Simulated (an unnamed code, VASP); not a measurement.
# SiO2 in VASP and in the unnamed code

```xyz
9
Lattice="4.3460 -2.5090 0.0001 4.3460 2.5090 0.0001 0.0001 0.0000 5.5073" Properties=species:S:1:pos:R:3 pbc="T T T"
Si    2.0698   -1.1943    0.9179
Si    4.3461   -0.1188    2.7538
Si    6.6223   -1.1943    4.5896
O     3.8702    0.4604    3.6206
O     5.6712   -1.4384    3.1895
O     3.4439   -1.4384    1.7848
O     2.0125   -0.1193   -0.0506
O     5.2449    0.4604    1.3537
O     7.1025   -0.1193    5.0249
```

Change from the starting cell: all O atoms moved -0.500 Å, as atom 4 towards its neighbour atom 9 (O) at 2.633 Å.

Alike in both runs: task single point; functional PBE; k mesh 6 × 6 × 4; occupations gaussian, width 0.05 eV; no spin polarisation.

|  | VASP | unnamed code |
| --- | --- | --- |
| version | VASP 6.6.1 | unnamed code |
| potentials or method | VASP PAW PBE potentials, release 64 (Si, O) | scalar-relativistic, plane waves, PAW |
| plane-wave cutoff (eV) | 600 | 420 |
| valence electrons in the cell | 48 | 48 |

|  | VASP | unnamed code | unnamed code less VASP |
| --- | --- | --- | --- |
| gap on the k mesh at the Fermi level (eV) | 4.28 | 4.26 | -0.020 |
| least direct gap on the mesh (eV) | 4.47 | 4.45 | -0.019 |
| rms of the force components (eV/Å) | 19.140 | 20.841 | +1.7012 |

Atom by atom the forces differ by 1.742 eV/Å (rms over components).

How long it took:

- unnamed code: 13 s of wall time on 2 threads of an Arm Neoverse V2, started by `dft run input.yaml --threads 2 --pin off --max-ram 5120MiB --backend cpu --events-out ev --progress --plain --runs-dir out`.

Each time is that of a single run on a host shared with other jobs, which can slow it. A time includes anything else that the run computed. The unnamed code was a development build.
